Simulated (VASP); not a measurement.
Wanted: the native input for a VASP 6.6.1 run.

```yaml
Task: single point
Functional: PBE
Potentials_or_basis: VASP PAW PBE potentials, release 64 (Ge_d)
Cutoff: 520 eV
k_mesh: 6 × 6 × 6
Occupations: gaussian, width 0.1 eV
Spin: no spin polarisation
Dipole_correction: no
Further_INCAR_settings: ALGO = Normal; EDIFF = 1e-06; NBANDS = 36
```

The structure of Ge lies in POSCAR:

```
Ge
1.0
    0.0000000000      3.8113982649      5.9571563072
    1.9552070460      0.0000000000      5.9571563072
    1.9552070460      3.8113982649      0.0000000000
Ge
4
Direct
    0.8159797650      0.8159797650      0.1840202350
    0.0659797650      0.0659797650      0.4340202350
    0.1840202350      0.1840202350      0.8159797650
    0.4340202350      0.4340202350      0.0659797650
```

The cell was generated, and may not be a known phase.

These files were run (other wordings do the same):

INCAR

```
  PREC = Accurate
  ENCUT = 520
  EDIFF = 1E-6
  ISMEAR = 0
  SIGMA = 0.1
  LREAL = False
  LASPH = True
  NELM = 60
  ALGO = Normal
  ISIF = 2
  LWAVE = False
  LCHARG = False
  GGA = PE
  NBANDS = 36
```

KPOINTS

```
regular mesh
0
Gamma
  6 6 6
```

Potentials or basis: VASP PAW PBE potentials, release 64 (Ge_d).

Command:

```sh
$ cat potpaw_PBE.64/Ge_d/POTCAR > POTCAR
$ mpirun -np 1 vasp_std > vasp.out
```

Results of the run:

```json
{
  "Pressure": "0.0 GPa",
  "Largest force": "0.009 eV/Å",
  "Band gap on the k mesh": "zero (bands 28 and 29 overlap by 0.15 eV)"
}
```

Caveat: semilocal functionals underestimate gaps, and a narrow one can read as zero.

Wall time 2.6 min on 1 thread of Intel(R) Xeon(R) Platinum 8375C CPU @ 2.90GHz (Ice Lake), on a shared host, peak memory 0.31 GiB.
